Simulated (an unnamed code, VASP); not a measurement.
# One calculation of CO, two programs

```
C O
1.0
     2.83407   -2.78543   -0.13006
     2.83407    2.78543   -0.13006
    -1.48392    0.00000    7.65345
C O
2 2
Direct
  0.24362 0.24362 0.20504
  0.75638 0.75638 0.79496
  0.82974 0.82974 0.67142
  0.17026 0.17026 0.32858
```

Alike in both runs: functional PBE; k mesh 6 × 6 × 4; occupations gaussian, width 0.02 eV; no spin polarisation.

The unnamed code relaxed the structure, and its values are those at the end. VASP's run is a single point on that final structure, the one shown.

|  | VASP | unnamed code |
| --- | --- | --- |
| version | VASP 6.6.1 | unnamed code |
| potentials or method | VASP PAW PBE potentials, release 64 (C, O) | scalar-relativistic, plane waves, PAW |
| plane-wave cutoff (eV) | 520 | 420 |
| valence electrons in the cell | 20 | 20 |

VASP gave:

```
gap on the k mesh at the Fermi level (eV) : 6.29
least direct gap on the mesh (eV)         : 6.30
pressure (GPa)                            : 0.9
rms of the force components (eV/Å)        : 0.536
```

Task: Which values does the unnamed code return?

Result: gap on the k mesh at the Fermi level (eV): 6.29; least direct gap on the mesh (eV): 6.31; pressure (GPa): 0.0; rms of the force components (eV/Å): 0.005.

The functional is the same, so the differences come from potentials, cutoffs and numerics.

Noted on VASP's run: the standard files for N, O and F lose accuracy on very short bonds.
